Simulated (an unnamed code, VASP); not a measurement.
**Two plane-wave programs on FeO**

```
Fe O
1.0
     1.51768    0.87623    2.51579
    -1.51768    0.87623    2.51579
     0.00000   -1.75247    2.51579
Fe O
1 1
Direct
  0.00000 0.00000 0.00000
  0.50000 0.50000 0.50000
```

Alike in both runs: task single point; functional PBEsol; k mesh 8 × 8 × 8; occupations gaussian, width 0.05 eV; non-collinear spin, spin-orbit coupling; Hubbard terms Fe d U = 6.0 eV.

|  | VASP | unnamed code |
| --- | --- | --- |
| version | VASP 6.6.1 | unnamed code |
| potentials or method | VASP PAW PBE potentials, release 64 (Fe, O) | plane waves, PAW |
| plane-wave cutoff (eV) | 600 | 420 |
| valence electrons in the cell | 14 | 22 |

The unnamed code gave:

```
pressure (GPa)                                                : 6.6
traceless stress, the component that is largest in VASP (GPa) : -0.70
net moment per atom (μB)                                      : 2.00
```

Task: Which values does VASP return?

Result: Pressure (GPa): -0.9; traceless stress, the component that is largest in VASP (GPa): -0.98; net moment per atom (μB): 2.00.

VASP's potentials were made for PBE, not for PBEsol. The programs project onto different local orbitals, so the same U acts differently, and such runs can settle in different states. VASP's potentials hold 14 valence electrons a cell and the unnamed code's 22, so a difference there can come from the potentials and not from the codes. The unnamed code's warnings: stress scf threshold loose.

Cost of the runs:

|  | VASP | unnamed code |
| --- | --- | --- |
| wall time | not given | 18 s |
| run on | 1 core | 2 threads |
| processor | virtual AMD Turin | Arm Neoverse V1 |
| launch command | `mpirun -np 1 vasp_ncl > vasp.out` | `dft run input.yaml --threads 2 --pin off --max-ram 3072MiB --backend cpu --events-out ev --progress --plain --runs-dir out` |

Each time is that of a single run on a shared host, so it is rough. A time includes anything else that the run computed. The unnamed code was a development build. These times show the scale of the cost.
